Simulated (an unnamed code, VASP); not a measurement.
**BN in VASP and in the unnamed code**

```
CELL_PARAMETERS angstrom
2.50399 0.00000 0.00000
-1.25200 2.16852 0.00000
0.00000 0.00000 6.66120
ATOMIC_POSITIONS crystal
B 0.20426 0.52832 0.25000
B 0.66667 0.33333 0.75000
N 0.33333 0.66667 0.75000
N 0.66667 0.33333 0.25000
```

Alike in both runs: task single point; functional PBE; k mesh 12 × 12 × 4; occupations gaussian, width 0.05 eV; no spin polarisation.

|  | VASP | unnamed code |
| --- | --- | --- |
| version | VASP 6.6.1 | unnamed code |
| potentials or method | VASP PAW PBE potentials, release 64 (B, N) | scalar-relativistic, plane waves, PAW |
| plane-wave cutoff (eV) | 520 | 420 |
| valence electrons in the cell | 16 | 16 |

The unnamed code gave:

```
gap on the k mesh at the Fermi level (eV)                     : 1.95
least direct gap on the mesh (eV)                             : 3.47
pressure (GPa)                                                : 24.1
traceless stress, the component that is largest in VASP (GPa) : 31.84
rms of the force components (eV/Å)                            : 6.579
```

Q: What did VASP give for the same quantities?

A: gap on the k mesh at the Fermi level (eV): 1.94; least direct gap on the mesh (eV): 3.46; pressure (GPa): 24.2; traceless stress, the component that is largest in VASP (GPa): 32.07; rms of the force components (eV/Å): 6.613.

Atom by atom the forces differ by 0.039 eV/Å (rms over components). The functional is the same, so the differences come from potentials, cutoffs and numerics.

Run times:

- unnamed code: 14 s of wall time on 1 thread of an AMD EPYC 7R43 (Zen 3), started by `dft run input.yaml --threads 1 --pin off --max-ram 2560MiB --backend cpu --events-out ev --progress --plain --runs-dir out`.

Each time is that of a single run on a host shared with other jobs, which can slow it. A run may also have computed things that aren't shown. The unnamed code was a development build.
